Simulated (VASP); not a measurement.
# AlIn7As8 (F-43m) in VASP: single point with PBEsol

Aim: the single point of AlIn7As8 with PBEsol.

Everything below comes from runs of VASP 6.6.1. Logs are shortened: lines on timing, memory, paths and dates and some standing lists are left out, and cuts for length are marked.

**1. The cell of the first run**

The structure is cubic, space group F-43m (No. 216). The conventional cell has a = 12.068 Å, b = 12.068 Å, c = 12.068 Å, α = 90.00°, β = 90.00°, γ = 90.00°. Al (site symmetry -43m) has 4 As at 2.51 Å within 3.3 Å. In (site symmetry 2mm) has 4 As at 2.62 to 2.65 Å within 3.5 Å. In (site symmetry -43m) has 4 As at 2.61 Å within 3.4 Å. As (site symmetry 3m) has 1 Al at 2.51 Å and 3 In at 2.65 Å within 3.3 Å. Within 3.4 Å of As (site symmetry 3m) lie 4 In at 2.61 to 2.62 Å.

**2. Single point, PBEsol**

INCAR reads:

```
SYSTEM = AlIn7As8
PREC = Accurate
ENCUT = 520
EDIFF = 1E-7
ISMEAR = 0
SIGMA = 0.1
LREAL = Auto
LASPH = .True.
NELM = 100
ALGO = Normal
ISIF = 2
LWAVE = .False.
LCHARG = .False.
GGA = PS
NBANDS = 81
```

KPOINTS reads:

```
Automatic mesh
0
Gamma
  6 6 6
  0 0 0
```

POSCAR reads:

```
AlIn7As8
1.0
   -6.0337762386      0.0000000000      6.0337762386
   -6.0337762386     -6.0337762386      0.0000000000
    0.0000000000     -6.0337762386      6.0337762386
Al In As
1 7 8
Direct
    0.0000000000      0.5000000000      0.0000000000
    0.0006934372     -0.0006934372      0.0006934372
    0.0006934372      0.5006934372      0.4993065628
    0.0006934372     -0.0006934372      0.4993065628
    0.4993065628      0.5006934372      0.0006934372
    0.4993065628     -0.0006934372      0.0006934372
    0.4993065628      0.5006934372      0.4993065628
    0.5000000000      0.0000000000      0.5000000000
    0.1198859341      0.1403421976      0.1198859341
    0.1198859341      0.6198859341      0.1198859341
    0.1249659390      0.1250113537      0.6250113537
    0.1198859341      0.6198859341      0.6403421976
    0.6250113537      0.1250113537      0.1249659390
    0.6403421976      0.6198859341      0.1198859341
    0.6250113537      0.1250113537      0.6250113537
    0.6250113537      0.6249659390      0.6250113537
```

Potentials or basis: VASP PAW PBE potentials, release 64 (Al, In_d, As).

Run with:

```sh
cat potpaw_PBE.64/Al/POTCAR potpaw_PBE.64/In_d/POTCAR potpaw_PBE.64/As/POTCAR > POTCAR
mpirun -np 1 vasp_std > vasp.out
```

OUTCAR:

```text
SYSTEM = AlIn7As8
   PREC = Accurate
   ENCUT = 520
   EDIFF = 1E-7
   ISMEAR = 0
   LREAL = Auto
   LASPH = .True.
   NELM = 100
   ISIF = 2
   GGA = PS

 ion  position               nearest neighbor table
   1  0.000  0.500  0.000-  10 2.51   9 2.51  12 2.51  14 2.51
   2  0.001  0.999  0.001-  11 2.62  13 2.62   9 2.65  10 2.65
   3  0.001  0.501  0.499-  11 2.62  16 2.62  12 2.65  10 2.65
   4  0.001  0.999  0.499-  15 2.62  11 2.62  12 2.65   9 2.65
   5  0.499  0.501  0.001-  13 2.62  16 2.62  14 2.65  10 2.65
   6  0.499  0.999  0.001-  15 2.62  13 2.62  14 2.65   9 2.65
[... 8 lines left out ...]
  15  0.625  0.125  0.625-   8 2.61   6 2.62   7 2.62   4 2.62
  16  0.625  0.625  0.625-   8 2.61   5 2.62   3 2.62   7 2.62

  LATTYP: Found a face centered cubic cell.
 ALAT       =    12.0675524772

  Lattice vectors:

 A1 = (  -6.0337762386,   0.0000000000,   6.0337762386)
 A2 = (  -6.0337762386,  -6.0337762386,   0.0000000000)
 A3 = (   0.0000000000,  -6.0337762386,   6.0337762386)

Analysis of symmetry for initial positions (statically):
=====================================================================
 Subroutine PRICEL returns:
 Original cell was already a primitive cell.

 Routine SETGRP: Setting up the symmetry group for a
 face centered cubic supercell.

 Subroutine GETGRP returns: Found 24 space group operations
 (whereof  4 operations were pure point group operations)
 out of a pool of 48 trial point group operations.

The static configuration has the point symmetry C_2v.
 The point group associated with its full space group is T_d .

Analysis of symmetry for dynamics (positions and initial velocities):
=====================================================================
 Subroutine PRICEL returns:
 Original cell was already a primitive cell.

 Routine SETGRP: Setting up the symmetry group for a
 face centered cubic supercell.

 Subroutine GETGRP returns: Found 24 space group operations
 (whereof  4 operations were pure point group operations)
 out of a pool of 48 trial point group operations.

The dynamic configuration has the point symmetry C_2v.
 The point group associated with its full space group is T_d .

 Subroutine INISYM returns: Found 24 space group operations
 (whereof  4 operations are pure point group operations),
 and found     1 'primitive' translations

----------------------------------------------------------------------------------------

                                     Primitive cell

  volume of cell :     439.3368

  direct lattice vectors                    reciprocal lattice vectors
    -6.033776239  0.000000000  6.033776239    -0.082866845  0.082866845  0.082866845
    -6.033776239 -6.033776239  0.000000000    -0.082866845 -0.082866845 -0.082866845
     0.000000000 -6.033776239  6.033776239     0.082866845 -0.082866845  0.082866845

  length of vectors
     8.533048189  8.533048189  8.533048189     0.143529586  0.143529586  0.143529586

  position of ions in fractional coordinates (direct lattice)
     0.000000000  0.500000000  0.000000000
     0.000693437  0.999306563  0.000693437
     0.000693437  0.500693437  0.499306563
     0.000693437  0.999306563  0.499306563
     0.499306563  0.500693437  0.000693437
     0.499306563  0.999306563  0.000693437
[... 8 lines left out ...]
     0.625011354  0.125011354  0.625011354
     0.625011354  0.624965939  0.625011354

  ion indices of the primitive-cell ions
   primitive index   ion index
                 1           1
                 2           2
                 3           3
                 4           4
                 5           5
                 6           6
[... 8 lines left out ...]
                15          15
                16          16

----------------------------------------------------------------------------------------

 KPOINTS: Automatic mesh

Automatic generation of k-mesh.
 Grid dimensions read from file:
 generate k-points for:    6    6    6

 Generating k-lattice:

  Cartesian coordinates                     Fractional coordinates (reciprocal lattice)
    -0.013811141  0.013811141  0.013811141     0.166666667  0.000000000  0.000000000
    -0.013811141 -0.013811141 -0.013811141     0.000000000  0.166666667  0.000000000
     0.013811141 -0.013811141  0.013811141     0.000000000  0.000000000  0.166666667

  Length of vectors
     0.023921598  0.023921598  0.023921598

  Shift w.r.t. Gamma in fractional coordinates (k-lattice)
     0.000000000  0.000000000  0.000000000

 Subroutine IBZKPT returns following result:
 ===========================================

 Found     16 irreducible k-points:

 Following reciprocal coordinates:
            Coordinates               Weight
  0.000000  0.000000  0.000000      1.000000
  0.166667  0.000000  0.000000      8.000000
  0.333333  0.000000  0.000000      8.000000
  0.500000  0.000000  0.000000      4.000000
  0.166667  0.166667  0.000000      6.000000
  0.333333  0.166667  0.000000     24.000000
[... 8 lines left out ...]
 -0.333333  0.333333  0.166667     24.000000
 -0.333333  0.500000  0.166667     12.000000
   k-points           NKPTS =     16   k-points in BZ     NKDIM =     16   number of bands    NBANDS=     81
   number of dos      NEDOS =    301   number of ions     NIONS =     16
   total plane-waves  NPLWV = 262144
   dimension x,y,z NGX =    64 NGY =   64 NGZ =   64
   dimension x,y,z NGXF=   128 NGYF=  128 NGZF=  128
   ions per type =               1   7   8
   NGX,Y,Z   is equivalent  to a cutoff of  12.47, 12.47, 12.47 a.u.
   NGXF,Y,Z  is equivalent  to a cutoff of  24.94, 24.94, 24.94 a.u.
 SYSTEM =  AlIn7As8
   PREC   = accura    normal or accurate (medium, high low for compatibility)
   ISTART =      0    job   : 0-new  1-cont  2-samecut
   ICHARG =      2    charge: 1-file 2-atom 10-const
   ISPIN  =      1    spin polarized calculation?
   LNONCOLLINEAR =      F non collinear calculations
   LSORBIT =      F    spin-orbit coupling
   LASPH  =      T    aspherical Exc in radial PAW
   ENCUT  =  520.0 eV  38.22 Ry    6.18 a.u.  15.87 15.87 15.87*2*pi/ulx,y,z
   NELM   =    100;   NELMIN=  2; NELMDL= -5     # of ELM steps
   EDIFF  = 0.1E-06   stopping-criterion for ELM
   LREAL  =      T    real-space projection
   EDIFFG = 0.1E-05   stopping-criterion for IOM
   NSW    =      0    number of steps for IOM
   IBRION =     -1    ionic relax: 0-MD 1-quasi-New 2-CG
   NFREE  =      0    steps in history (QN), initial steepest desc. (CG)
   ISIF   =      2    stress and relaxation
   ISYM   =      2    0-nonsym 1-usesym 2-fastsym
   POTIM  = 0.5000    time-step for ionic-motion
   TEBEG  =    0.0;   TEEND  =   0.0 temperature during run
   PSTRESS=    0.0 pullay stress
   NELECT =     134.0000    total number of electrons
   NUPDOWN=      -1.0000    fix difference up-down
   EMIN   =  10.00;   EMAX   =-10.00  energy-range for DOS
   EFERMI =   0.00;   METHOD = LEGACY
   ISMEAR =     0;   SIGMA  =   0.10  broadening in eV -4-tet -1-fermi 0-gaus
   EFERMI_NEDOS =   21; number of points for ismear=-14 and -15
   IALGO  =     38    algorithm
   IMIX   =      4    mixing-type and parameters
     AMIX     =   0.40;   BMIX     =  1.00
     AMIX_MAG =   1.60;   BMIX_MAG =  1.00
  volume/ion in A,a.u.               =      27.46       185.30
  Fermi-wavevector in a.u.,A,eV,Ry     =   1.101989  2.082457 16.522638  1.214380
  Thomas-Fermi vector in A             =   2.238425
   LORBIT       =      0    0 simple, 1 ext, 2 COOP (PROOUT), +10 PAW based schemes
   GGA     = PS    functional components
   LHFCALC =     F    Hartree Fock is set to
   AEXX    =    0.0000 exact exchange contribution
   IVDW    =     0    specifies the selected vdW correction
   LEPSILON=     F    determine dielectric tensor
   LRPA    =     F    only Hartree local field effects (RPA)
 non-spin polarized calculation
 Gauss-broadening in eV      SIGMA  =   0.10
  energy-cutoff  :      520.00
  volume of cell :      439.34
 maximum number of plane-waves:     11866
   NGX = 31   NGY = 31   NGZ = 31

 number of electron     133.9999949 magnetization

 Free energy of the ion-electron system (eV)
  ---------------------------------------------------
  ext. energy  EPLUGINS =         0.00000000
  ---------------------------------------------------
  free energy    TOTEN  =       -69.38348141 eV

  energy without entropy =      -69.38215551  energy(sigma->0) =      -69.38281846

 E-fermi :   4.2171     XC(G=0):  -9.2103

 val. band max:        4.1450082492   @ k =   0.0000   0.0000   0.0000
 cond. band min:       4.9722991912   @ k =   0.1667   0.0000   0.0000
 fundamental gap:      0.8272909420
 Fermi energy:         4.2170806039

 k-point     1 :       0.0000    0.0000    0.0000
  band No.  band energies     occupation
      1     -10.2691      2.00000
      2     -10.2691      2.00000
      3     -10.2691      2.00000
      4     -10.2314      2.00000
      5     -10.1769      2.00000
      6     -10.1769      2.00000
[... 71 lines left out ...]
     78       6.4624      0.00000
     79       8.0390      0.00000

 k-point     2 :       0.1667    0.0000    0.0000
  band No.  band energies     occupation
      1     -10.2649      2.00000
      2     -10.2649      2.00000
      3     -10.2647      2.00000
      4     -10.2299      2.00000
      5     -10.1780      2.00000
      6     -10.1780      2.00000
[... 71 lines left out ...]
     78       6.7307      0.00000
     79       8.0571      0.00000
[... 1064 lines left out ...]
     78       7.7982      0.00000
     79       7.8823      0.00000

 k-point    16 :      -0.3333    0.5000    0.1667
  band No.  band energies     occupation
      1     -10.2500      2.00000
      2     -10.2483      2.00000
      3     -10.2280      2.00000
      4     -10.2135      2.00000
      5     -10.1948      2.00000
      6     -10.1761      2.00000
[... 71 lines left out ...]
     78       7.9672      0.00000
     79       8.0989      0.00000
 [bands above 79 left out]

------------------------ aborting loop because EDIFF is reached ----------------------------------------

  FORCE on cell =-STRESS in cart. coord.  units (eV):
  Direction    XX          YY          ZZ          XY          YZ          ZX
  --------------------------------------------------------------------------------------
  -------------------------------------------------------------------------------------
  Total        0.2499924      0.2499924      0.2499924     -0.0000000      0.0000000      0.0000000
  in kB        0.9116744      0.9116744      0.9116744     -0.0000000      0.0000000      0.0000000
  external PRESSURE =       0.9116744 kB  Pullay stress =       0.0000000 kB

 VOLUME and BASIS-vectors are now :
 -----------------------------------------------------------------------------
  energy-cutoff  :      520.00
  volume of cell :      439.34
      direct lattice vectors                 reciprocal lattice vectors
    -6.033776239  0.000000000  6.033776239    -0.082866845  0.082866845  0.082866845
    -6.033776239 -6.033776239  0.000000000    -0.082866845 -0.082866845 -0.082866845
     0.000000000 -6.033776239  6.033776239     0.082866845 -0.082866845  0.082866845

 POSITION                                       TOTAL-FORCE (eV/Angst)
 -----------------------------------------------------------------------------------
     -3.01689     -3.01689      0.00000        -0.000000     -0.000000      0.000000
     -6.03378     -6.03378      0.00837        -0.000000     -0.000000      0.023285
     -3.02526     -6.03378      3.01689        -0.023285     -0.000000      0.000000
     -6.03378     -9.04230      3.01689        -0.000000      0.023285      0.000000
     -6.03378     -3.02526      3.01689        -0.000000     -0.023285      0.000000
     -9.04230     -6.03378      3.01689         0.023285     -0.000000      0.000000
[... 8 lines left out ...]
     -4.52547     -4.52547      7.54236         0.000661      0.000661     -0.000661
     -7.54208     -7.54208      7.54236        -0.000661     -0.000661     -0.000661
 -----------------------------------------------------------------------------------
    total drift:                                0.000001      0.000001     -0.000001

  FREE ENERGIE OF THE ION-ELECTRON SYSTEM (eV)
  ---------------------------------------------------
  free  energy   TOTEN  =       -69.3834814144 eV

  energy  without entropy=      -69.3821555143  energy(sigma->0) =      -69.38281846
```

It took 9.3 min on 1 thread of Intel Xeon 6975P-C (Granite Rapids), shared host; peak memory 0.76 GiB.

What came out:

| Quantity | Value |
| --- | --- |
| Free energy | -69.3835 eV |
| Pressure | 0.1 GPa |
| Largest force | 0.023 eV/Å |
| Band gap on the k mesh | zero (filled and empty bands touch) |

Forces on the atoms (eV/Å):
```
Al   0.000  0.000  0.000
In   0.000  0.000  0.023
In  -0.023  0.000  0.000
In   0.000  0.023  0.000
In   0.000 -0.023  0.000
In   0.023  0.000  0.000
In   0.000  0.000 -0.023
In   0.000  0.000  0.000
As   0.004  0.004  0.004
As  -0.004 -0.004  0.004
As  -0.001  0.001  0.001
As  -0.004  0.004 -0.004
As   0.001 -0.001  0.001
As   0.004 -0.004 -0.004
As   0.001  0.001 -0.001
As  -0.001 -0.001 -0.001
```

Caveat: the PAW data sets were made with another functional, which shifts forces and pressure a little; spin-orbit coupling is left out, which moves the levels of the heavy elements.
